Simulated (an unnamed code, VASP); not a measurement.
# La4ZrO: VASP beside the unnamed code

INCAR

```
SYSTEM = La4ZrO
  PREC = Accurate
  ENCUT = 600
  EDIFF = 1E-7
  ISMEAR = 0
  SIGMA = 0.1
  LREAL = .False.
  LASPH = .True.
  NELM = 60
  ALGO = Normal
  ISIF = 3
  LWAVE = .False.
  LCHARG = .False.
  GGA = PE
  IBRION = 2
  NSW = 90
  EDIFFG = -0.04
```

The input KPOINTS:

```
Automatic mesh
0
Gamma
  4 4 4
  0 0 0
```

Contents of POSCAR:

```
La4ZrO
1.0
    0.0000000000      4.3160240200      4.3160240200
    4.3160240200      0.0000000000      4.3160240200
    4.3160240200      4.3160240200      0.0000000000
La Zr O
4 1 1
Direct
    0.6251780600      0.1244658300      0.6251780600
    0.1244658300      0.6251780600      0.6251780600
    0.6251780600      0.6251780600      0.6251780600
    0.6251780600      0.6251780600      0.1244658300
    0.0000000000      0.0000000000      0.0000000000
    0.2500000000      0.2500000000      0.2500000000
```

Input for the unnamed code:

```yaml
crystal:
  lattice:
    - [0.0, 4.31602402, 4.31602402]
    - [4.31602402, 0.0, 4.31602402]
    - [4.31602402, 4.31602402, 0.0]
  atoms:
    - { symbol: La, position: [0.62517806, 0.12446583, 0.62517806] }
    - { symbol: La, position: [0.12446583, 0.62517806, 0.62517806] }
    - { symbol: La, position: [0.62517806, 0.62517806, 0.62517806] }
    - { symbol: La, position: [0.62517806, 0.62517806, 0.12446583] }
    - { symbol: Zr, position: [0.0, 0.0, 0.0] }
    - { symbol: O, position: [0.25, 0.25, 0.25] }
basis:
  ecutwfc: 420
kpoints:
  mp_grid: { grid: [4, 4, 4] }
hamiltonian:
  xc: pbe
scf:
  occupations: { method: gaussian, width: 0.1 }
  lower_state_search: "off"
output:
  forces: true
  stress: true
  eigenvalues: true
relax:
  adjacent_minimum: "off"
  f_tol: 0.04
  max_steps: 70
  cell: { stress_tol: 0.4 }
```

Change from the starting cell: species swapped into the HfZrFe4 type (F-43m, No. 216).

Alike in both runs: task relaxation of cell and atoms; functional PBE; k mesh 4 × 4 × 4; occupations gaussian, width 0.1 eV; no spin polarisation.

```csv
,VASP,unnamed code
version,VASP 6.6.1,unnamed code
potentials or method,"VASP PAW PBE potentials, release 64 (La, Zr_sv, O)","scalar-relativistic, plane waves, PAW"
plane-wave cutoff (eV),600,420
valence electrons in the cell,62,62
```

VASP gave:

```
gap on the k mesh at the Fermi level, each at its own relaxed structure (eV)  : none
relaxed volume (Å³/atom)                                                      : 30.18
relaxed length of the cell vector where the two differ most in proportion (Å) : 6.350
```

What did the unnamed code give for the same quantities?

gap on the k mesh at the Fermi level, each at its own relaxed structure (eV): none; relaxed volume (Å³/atom): 30.14; relaxed length of the cell vector where the two differ most in proportion (Å): 6.347.

A gap of «none» marks a metal or a gap that the smearing closes.

Spin-orbit coupling is off throughout.

Run times:

|  | VASP | unnamed code |
| --- | --- | --- |
| wall time | not given | 54 s |
| run on | 1 core | 1 thread |
| processor | Intel Xeon Platinum 8488C (Sapphire Rapids) | Intel Xeon at 2.5 GHz (Skylake/Cascade Lake) |
| launch command | `mpirun -np 1 vasp_std > vasp.out` | `dft run input.yaml --threads 1 --pin off --max-ram 2560MiB --backend cpu --events-out ev --progress --plain --runs-dir out` |

Each run was timed once on a shared host, so it is rough. The unnamed code's time covers its whole relaxation, of 4 steps. The unnamed code was a development build.
